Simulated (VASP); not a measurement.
BN: relaxation of shape and atoms at fixed volume with LDA

Crystal: BN.

```
B N
1.0
     2.44417    0.00000    0.00000
    -1.22208    2.11671    0.00000
     0.00000    0.00000    4.04666
B N
2 2
Cartesian
  1.2221 0.7056 4.0445
  0.0000 1.4111 2.0212
  1.2221 0.7056 2.5313
  0.0000 1.4111 0.5080
```

```
Program                : VASP 6.6.1
Task                   : relaxation of shape and atoms at fixed volume
Functional             : LDA
Potentials or basis    : VASP PAW LDA potentials, release 64 (B, N)
Cutoff                 : 600 eV
k mesh                 : 12 × 12 × 6
Occupations            : gaussian, width 0.02 eV
Spin                   : no spin polarisation
Dipole correction      : no
Further INCAR settings : ALGO = Normal; EDIFF = 1e-07; IBRION = 2; EDIFFG = -0.01; NSW = 50; ISIF = 4
```

- Energy gained by relaxing: 0.0 meV/atom
- Ionic steps: 3
- Pressure after relaxing: 46.4 GPa
- Band gap on the k mesh: 4.67 eV (least direct gap 8.69 eV)

Forces in eV/Å, atoms in the order of the input:
```
B    0.000  0.000  0.002
B    0.000  0.000  0.002
N    0.000  0.000 -0.002
N    0.000  0.000 -0.002
```

Stress tensor (GPa, compression positive):
```
46.32  0.00  0.00
 0.00 46.32  0.00
 0.00  0.00 46.60
```

Final structure:
```
CELL_PARAMETERS angstrom
2.44400 0.00000 0.00000
-1.22200 2.11657 0.00000
0.00000 0.00000 4.04721
ATOMIC_POSITIONS crystal
B 0.66667 0.33333 0.99933
B 0.33333 0.66667 0.49933
N 0.66667 0.33333 0.62567
N 0.33333 0.66667 0.12566
```

Levels at points of the mesh, in eV from the valence-band top:
```tsv
k point	band 4	band 5	band 6	band 7	band 8	band 9	band 10	band 11	band 12
(0.00, 0.00, 0.00)	-2.41	-2.41	-0.39	0.00	0.00	8.71	8.71	9.11	11.15
(0.50, 0.00, 0.00)	-8.55	-7.64	-5.66	-5.15	-2.39	7.05	8.13	11.04	12.37
(0.00, 0.00, 0.50)	-6.28	-1.34	-1.34	-1.34	-1.34	10.43	10.43	10.43	10.52
(0.50, 0.00, 0.50)	-11.09	-4.29	-4.29	-4.04	-4.04	6.90	6.90	10.78	10.78
```

It took 46 s on 1 thread of Intel(R) Xeon(R) Processor (Emerald Rapids), on a shared host, peak memory 0.13 GiB.

A k mesh can miss the band edges.
